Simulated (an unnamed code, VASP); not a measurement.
# One calculation of BN, two programs

```
B N
1.0
     0.00000    1.78994    1.78994
     1.78994    0.00000    1.78994
     1.78994    1.78994    0.00000
B N
1 1
Direct
  0.00000 0.00000 0.00000
  0.25000 0.25000 0.25000
```

Alike in both runs: functional LDA; k mesh 10 × 10 × 10; occupations gaussian, width 0.1 eV; no spin polarisation.

The unnamed code relaxed the structure, and its values are those at the end. VASP's run is a single point on that final structure, the one shown.

|  | VASP | unnamed code |
| --- | --- | --- |
| version | VASP 6.6.1 | unnamed code |
| potentials or method | VASP PAW LDA potentials, release 64 (B_h, N_h), cutoff 910 eV | scalar-relativistic, plane waves, PAW |
| valence electrons in the cell | 8 | 8 |

The unnamed code gave:

```
gap on the k mesh at the Fermi level (eV) : 4.39
least direct gap on the mesh (eV)         : 8.83
```

Problem. Estimate VASP's values.

Solution. gap on the k mesh at the Fermi level (eV): 4.38; least direct gap on the mesh (eV): 8.83.

LDA's correlation is that of Perdew and Zunger in VASP and of Perdew and Wang (1992) in the unnamed code.

Noted on VASP's run: the cutoff is short for stress, so the pressure is rough.

Time and hardware:

- unnamed code: 2.1 s of wall time on 2 threads of an AMD EPYC 7R43 (Zen 3), started by `dft run input.yaml --threads 2 --pin off --max-ram 6144MiB --backend cpu --events-out ev --progress --plain --runs-dir out`.

Each time is that of a single run on a shared host, so it is rough. The unnamed code's time covers its whole relaxation, of 4 steps. The unnamed code was a development build. These times show the scale of the cost.
